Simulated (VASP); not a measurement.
# Si2C (I4/mmm) in VASP: notebook

Si2C is run at these levels: PBE; tasks: single point.

Program: VASP 6.6.1. These are calculated values, not measurements. Logs are shortened: lines on timing, memory, paths and dates and some standing lists are left out, and cuts for length are marked.

### Step 1. The cell of the first run

The structure is tetragonal, space group I4/mmm (No. 139). The conventional cell has a = 3.633 Å, b = 3.633 Å, c = 5.959 Å, α = 90.00°, β = 90.00°, γ = 90.00°. Si (site symmetry 4mm) has 1 Si at 1.11 Å within 1.5 Å. C (site symmetry 4/mmm) has 10 Si at 2.43 to 2.63 Å within 3.2 Å.

### Step 2. Single point, PBE

INCAR

```
SYSTEM = Si2C
PREC = Accurate
ENCUT = 520
EDIFF = 1E-7
ISMEAR = 0
SIGMA = 0.1
LREAL = .False.
LASPH = .True.
NELM = 60
ALGO = Normal
ISIF = 2
LWAVE = .False.
LCHARG = .False.
GGA = PE
NBANDS = 13
```

KPOINTS

```
regular mesh
0
Gamma
  8 8 8
  0 0 0
```

POSCAR

```
Si2C
1.0
   -1.8167238192      1.8167238192      2.9796138731
    1.8167238192     -1.8167238192      2.9796138731
    1.8167238192      1.8167238192     -2.9796138731
Si C
2 1
Direct
    0.5930000000      0.5930000000      0.0000000000
    0.4070000000      0.4070000000      0.0000000000
    0.0000000000      0.0000000000      0.0000000000
```

Potentials or basis: VASP PAW PBE potentials, release 64 (Si, C).

Run with:

```bash
cat potpaw_PBE.64/Si/POTCAR potpaw_PBE.64/C/POTCAR > POTCAR
mpirun -np 1 vasp_std > vasp.out
```

OUTCAR:

```text
SYSTEM = Si2C
   PREC = Accurate
   ENCUT = 520
   EDIFF = 1E-7
   ISMEAR = 0
   LREAL = .False.
   LASPH = .True.
   NELM = 60
   ISIF = 2
   GGA = PE

 ion  position               nearest neighbor table
   1  0.593  0.593  0.000-   2 1.11   3 2.43
   2  0.407  0.407  0.000-   1 1.11   3 2.43
   3  0.000  0.000  0.000-   1 2.43   2 2.43

 -----------------------------------------------------------------------------
|                                                                             |
|           W    W    AA    RRRRR   N    N  II  N    N   GGGG   !!!           |
|           W    W   A  A   R    R  NN   N  II  NN   N  G    G  !!!           |
|           W    W  A    A  R    R  N N  N  II  N N  N  G       !!!           |
|           W WW W  AAAAAA  RRRRR   N  N N  II  N  N N  G  GGG   !            |
|           WW  WW  A    A  R   R   N   NN  II  N   NN  G    G                |
|           W    W  A    A  R    R  N    N  II  N    N   GGGG   !!!           |
|                                                                             |
|     The distance between some ions is very small. Please check the          |
|     nearest-neighbor list in the OUTCAR file.                               |
|     I HOPE YOU KNOW WHAT YOU ARE DOING!                                     |
|                                                                             |
 -----------------------------------------------------------------------------

  LATTYP: Found a body centered tetragonal cell.
 ALAT       =     3.6334476384
 C/A-ratio  =     1.6401028277

  Lattice vectors:

 A1 = (  -1.8167238192,   1.8167238192,   2.9796138731)
 A2 = (   1.8167238192,  -1.8167238192,   2.9796138731)
 A3 = (   1.8167238192,   1.8167238192,  -2.9796138731)

Analysis of symmetry for initial positions (statically):
=====================================================================
 Subroutine PRICEL returns:
 Original cell was already a primitive cell.

 Routine SETGRP: Setting up the symmetry group for a
 body centered tetragonal supercell.

 Subroutine GETGRP returns: Found 16 space group operations
 (whereof 16 operations were pure point group operations)
 out of a pool of 16 trial point group operations.

The static configuration has the point symmetry D_4h.

Analysis of symmetry for dynamics (positions and initial velocities):
=====================================================================
 Subroutine PRICEL returns:
 Original cell was already a primitive cell.

 Routine SETGRP: Setting up the symmetry group for a
 body centered tetragonal supercell.

 Subroutine GETGRP returns: Found 16 space group operations
 (whereof 16 operations were pure point group operations)
 out of a pool of 16 trial point group operations.

The dynamic configuration has the point symmetry D_4h.

 Subroutine INISYM returns: Found 16 space group operations
 (whereof 16 operations are pure point group operations),
 and found     1 'primitive' translations

----------------------------------------------------------------------------------------

                                     Primitive cell

  volume of cell :      39.3367

  direct lattice vectors                    reciprocal lattice vectors
    -1.816723819  1.816723819  2.979613873     0.000000000  0.275220699  0.167806978
     1.816723819 -1.816723819  2.979613873     0.275220699  0.000000000  0.167806978
     1.816723819  1.816723819 -2.979613873     0.275220699  0.275220699  0.000000000

  length of vectors
     3.934344889  3.934344889  3.934344889     0.322343939  0.322343939  0.389220846

  position of ions in fractional coordinates (direct lattice)
     0.593000000  0.593000000  0.000000000
     0.407000000  0.407000000  0.000000000
     0.000000000  0.000000000  0.000000000

  ion indices of the primitive-cell ions
   primitive index   ion index
                 1           1
                 2           2
                 3           3

----------------------------------------------------------------------------------------

 KPOINTS: regular mesh

Automatic generation of k-mesh.
 Grid dimensions read from file:
 generate k-points for:    8    8    8

 Generating k-lattice:

  Cartesian coordinates                     Fractional coordinates (reciprocal lattice)
     0.000000000  0.034402587  0.020975872     0.125000000  0.000000000  0.000000000
     0.034402587  0.000000000  0.020975872     0.000000000  0.125000000  0.000000000
     0.034402587  0.034402587  0.000000000     0.000000000  0.000000000  0.125000000

  Length of vectors
     0.040292992  0.040292992  0.048652606

  Shift w.r.t. Gamma in fractional coordinates (k-lattice)
     0.000000000  0.000000000  0.000000000

 Subroutine IBZKPT returns following result:
 ===========================================

 Found     59 irreducible k-points:

 Following reciprocal coordinates:
            Coordinates               Weight
  0.000000  0.000000  0.000000      1.000000
  0.125000  0.000000 -0.000000      8.000000
  0.250000  0.000000 -0.000000      8.000000
  0.375000 -0.000000  0.000000      8.000000
  0.500000  0.000000 -0.000000      4.000000
  0.125000  0.125000 -0.000000      8.000000
[... 16 lines left out ...]
  0.250000  0.125000  0.125000     16.000000
  0.375000  0.125000  0.125000      8.000000
 [... further k-points ...]
   k-points           NKPTS =     59   k-points in BZ     NKDIM =     59   number of bands    NBANDS=     13
   number of dos      NEDOS =    301   number of ions     NIONS =      3
   total plane-waves  NPLWV =  27000
   dimension x,y,z NGX =    30 NGY =   30 NGZ =   30
   dimension x,y,z NGXF=    60 NGYF=   60 NGZF=   60
   ions per type =               2   1
   NGX,Y,Z   is equivalent  to a cutoff of  12.68, 12.68, 12.68 a.u.
   NGXF,Y,Z  is equivalent  to a cutoff of  25.35, 25.35, 25.35 a.u.
 SYSTEM =  Si2C
   PREC   = accura    normal or accurate (medium, high low for compatibility)
   ISTART =      0    job   : 0-new  1-cont  2-samecut
   ICHARG =      2    charge: 1-file 2-atom 10-const
   ISPIN  =      1    spin polarized calculation?
   LNONCOLLINEAR =      F non collinear calculations
   LSORBIT =      F    spin-orbit coupling
   LASPH  =      T    aspherical Exc in radial PAW
   ENCUT  =  520.0 eV  38.22 Ry    6.18 a.u.   7.32  7.32  7.32*2*pi/ulx,y,z
   NELM   =     60;   NELMIN=  2; NELMDL= -5     # of ELM steps
   EDIFF  = 0.1E-06   stopping-criterion for ELM
   LREAL  =      F    real-space projection
   EDIFFG = 0.1E-05   stopping-criterion for IOM
   NSW    =      0    number of steps for IOM
   IBRION =     -1    ionic relax: 0-MD 1-quasi-New 2-CG
   NFREE  =      0    steps in history (QN), initial steepest desc. (CG)
   ISIF   =      2    stress and relaxation
   ISYM   =      2    0-nonsym 1-usesym 2-fastsym
   POTIM  = 0.5000    time-step for ionic-motion
   TEBEG  =    0.0;   TEEND  =   0.0 temperature during run
   PSTRESS=    0.0 pullay stress
   NELECT =      12.0000    total number of electrons
   NUPDOWN=      -1.0000    fix difference up-down
   EMIN   =  10.00;   EMAX   =-10.00  energy-range for DOS
   EFERMI =   0.00;   METHOD = LEGACY
   ISMEAR =     0;   SIGMA  =   0.10  broadening in eV -4-tet -1-fermi 0-gaus
   EFERMI_NEDOS =   21; number of points for ismear=-14 and -15
   IALGO  =     38    algorithm
   IMIX   =      4    mixing-type and parameters
     AMIX     =   0.40;   BMIX     =  1.00
     AMIX_MAG =   1.60;   BMIX_MAG =  1.00
  volume/ion in A,a.u.               =      13.11        88.49
  Fermi-wavevector in a.u.,A,eV,Ry     =   1.102053  2.082579 16.524571  1.214522
  Thomas-Fermi vector in A             =   2.238490
   LORBIT       =      0    0 simple, 1 ext, 2 COOP (PROOUT), +10 PAW based schemes
   GGA     = PE    functional components
   LHFCALC =     F    Hartree Fock is set to
   AEXX    =    0.0000 exact exchange contribution
   IVDW    =     0    specifies the selected vdW correction
   LEPSILON=     F    determine dielectric tensor
   LRPA    =     F    only Hartree local field effects (RPA)
 non-spin polarized calculation
 Gauss-broadening in eV      SIGMA  =   0.10
  energy-cutoff  :      520.00
  volume of cell :       39.34
 maximum number of plane-waves:      1083
 NGX is ok and might be reduce to    30
   NGX = 15   NGY = 15   NGZ = 15

 number of electron      12.0000000 magnetization

 Free energy of the ion-electron system (eV)
  ---------------------------------------------------
  ext. energy  EPLUGINS =         0.00000000
  ---------------------------------------------------
  free energy    TOTEN  =        28.41125683 eV

  energy without entropy =       28.41714649  energy(sigma->0) =       28.41420166

 E-fermi :   8.0609     XC(G=0): -10.6442

 val. band max:        8.0561264963   @ k =  -0.1250   0.2500   0.1250
 cond. band min:       8.1050956453   @ k =   0.2500   0.2500  -0.0000
 fundamental gap:      0.0489691490
 Fermi energy:         8.0608962288

 k-point     1 :       0.0000    0.0000    0.0000
  band No.  band energies     occupation
      1      -6.2614      2.00000
      2       3.3186      2.00000
      3       3.4788      2.00000
      4       3.4788      2.00000
      5       5.6066      2.00000
      6       9.0645      0.00000
      7       9.5499      0.00000
      8       9.5499      0.00000
      9       9.7037      0.00000
     10      10.6978      0.00000
     11      10.6978      0.00000
     12      12.1471      0.00000
     13      14.5727      0.00000

 k-point     2 :       0.1250    0.0000   -0.0000
  band No.  band energies     occupation
      1      -6.0589      2.00000
      2       2.0174      2.00000
      3       3.5376      2.00000
      4       4.2387      2.00000
      5       5.5050      2.00000
      6       7.7405      1.99999
      7       8.9081      0.00000
      8       9.3800      0.00000
      9      10.6996      0.00000
     10      11.0224      0.00000
     11      11.4425      0.00000
[... 339 lines left out ...]
 k-point    24 :       0.3750    0.1250    0.1250
  band No.  band energies     occupation
      1      -3.0619      2.00000
      2      -2.1560      2.00000
      3       2.2851      2.00000
      4       2.3334      2.00000
      5       5.1709      2.00000
      6       5.7883      2.00000
      7       9.1196      0.00000
      8       9.7875      0.00000
      9      11.4469      0.00000
     10      11.7394      0.00000
     11      15.9077      0.00000
     12      16.6208      0.00000
     13      18.1001      0.00000

 [... further k-points ...]
[... 5 lines left out ...]
  --------------------------------------------------------------------------------------
  -------------------------------------------------------------------------------------
  Total       -0.5364355     -0.5364355    144.6456507      0.0000000     -0.0000000      0.0000000
  in kB      -21.8489366    -21.8489366   5891.3952769      0.0000000     -0.0000000      0.0000000
  external PRESSURE =    1949.2324679 kB  Pullay stress =       0.0000000 kB

 VOLUME and BASIS-vectors are now :
 -----------------------------------------------------------------------------
  energy-cutoff  :      520.00
  volume of cell :       39.34
      direct lattice vectors                 reciprocal lattice vectors
    -1.816723819  1.816723819  2.979613873     0.000000000  0.275220699  0.167806978
     1.816723819 -1.816723819  2.979613873     0.275220699  0.000000000  0.167806978
     1.816723819  1.816723819 -2.979613873     0.275220699  0.275220699  0.000000000

 POSITION                                       TOTAL-FORCE (eV/Angst)
 -----------------------------------------------------------------------------------
      0.00000      0.00000      3.53382        -0.000000     -0.000000    133.398475
      0.00000      0.00000      2.42541         0.000000      0.000000   -133.398475
      0.00000      0.00000      0.00000         0.000000      0.000000     -0.000000
 -----------------------------------------------------------------------------------
    total drift:                                0.000000      0.000000     -0.000000

  FREE ENERGIE OF THE ION-ELECTRON SYSTEM (eV)
  ---------------------------------------------------
  free  energy   TOTEN  =        28.4112568343 eV

  energy  without entropy=       28.4171464942  energy(sigma->0) =       28.41420166
```

Wall time 34 s (1 thread of AMD EPYC 7R43 (Zen 3), shared host); peak memory 0.14 GiB.

Results:

```
Free energy            : 28.4113 eV
Pressure               : 194.9 GPa
Largest force          : 133.398 eV/Å
Band gap on the k mesh : zero (band 6 reaches 9.70 eV, above the bottom of band 7 at 6.20 eV)
```

Forces on the atoms (eV/Å):
```
Si     0.000    0.000  133.398
Si     0.000    0.000 -133.398
C      0.000    0.000    0.000
```

Stress tensor (GPa, compression positive):
```
 -2.18   0.00   0.00
  0.00  -2.18   0.00
  0.00   0.00 589.14
```

Caveat: forces of over 1 eV/Å act on the atoms, so gaps and moduli don't describe the material at rest.

### Step 3. Single point, PBE

INCAR

```
SYSTEM = Si2C
ALGO = Normal ; EDIFF = 1E-6
ENCUT = 520 ; GGA = PE
ISIF = 2 ; ISMEAR = 0
LASPH = .TRUE. ; LCHARG = .FALSE.
LREAL = .FALSE. ; LWAVE = .FALSE.
NBANDS = 21 ; NELM = 80
PREC = Accurate ; SIGMA = 0.1
```

KPOINTS

```
k-points
0
G
  6 6 4
  0 0 0
```

POSCAR

```
Si2C
1.0
    1.8792779927     -1.8792779927     -3.0263928893
    1.8792779927     -1.8792779927      3.0263928893
   -3.7585559853     -3.7585559853      0.0000000000
Si C
4 2
Direct
    0.2942126267      0.7057873733      0.0000000000
    0.7942126267      0.2057873733      0.5000000000
    0.7057873733      0.2942126267      0.0000000000
    0.2057873733      0.7942126267      0.5000000000
    0.5000000000      0.5000000000      0.5000000000
    1.0000000000      0.0000000000      1.0000000000
```

Potentials or basis: VASP PAW PBE potentials, release 64 (Si, C).

Run with:

```bash
cat potpaw_PBE.64/Si/POTCAR potpaw_PBE.64/C/POTCAR > POTCAR
mpirun -np 1 vasp_std > vasp.out
```

Wall time 52 s (1 thread of AMD EPYC 7R43 (Zen 3), shared host); peak memory 0.17 GiB.

It converged, with:

| Quantity | Value |
| --- | --- |
| Free energy | -32.6195 eV |
| Pressure | -0.1 GPa |
| Largest force | 0.068 eV/Å |
| Band gap on the k mesh | zero (band 12 reaches 7.65 eV, above the bottom of band 13 at 6.50 eV) |

Forces in eV/Å, atoms in the order of the input:
```
Si   0.000  0.000 -0.068
Si   0.000  0.000 -0.068
Si   0.000  0.000  0.068
Si   0.000  0.000  0.068
C    0.000  0.000  0.000
C    0.000  0.000  0.000
```

Stress tensor (GPa, compression positive):
```
 0.00 -0.08  0.00
-0.08  0.00  0.00
 0.00  0.00 -0.29
```

Levels at points of the mesh, in eV from the Fermi level:
```tsv
k point	band 8	band 9	band 10	band 11	band 12	band 13	band 14	band 15	band 16	band 17
(0.00, 0.00, 0.00)	-3.26	-2.52	-0.98	-0.97	-0.35	-0.34	1.19	1.91	2.11	4.31
(0.50, 0.00, 0.00)	-4.66	-2.60	-2.60	-1.02	-1.02	1.88	1.88	1.99	1.99	4.05
(0.50, 0.50, 0.00)	-4.03	-4.03	-3.26	-2.53	0.78	1.19	2.18	4.31	4.66	4.66
(0.00, 0.00, 0.50)	-2.20	-2.02	-2.02	-1.83	-1.83	0.23	0.23	1.75	1.75	4.23
(0.50, 0.00, 0.50)	-3.47	-1.93	-1.93	-0.36	-0.36	0.47	0.47	1.80	1.80	3.23
(0.50, 0.50, 0.50)	-5.59	-0.52	-0.52	-0.45	-0.45	1.86	1.86	2.88	2.88	4.06
```
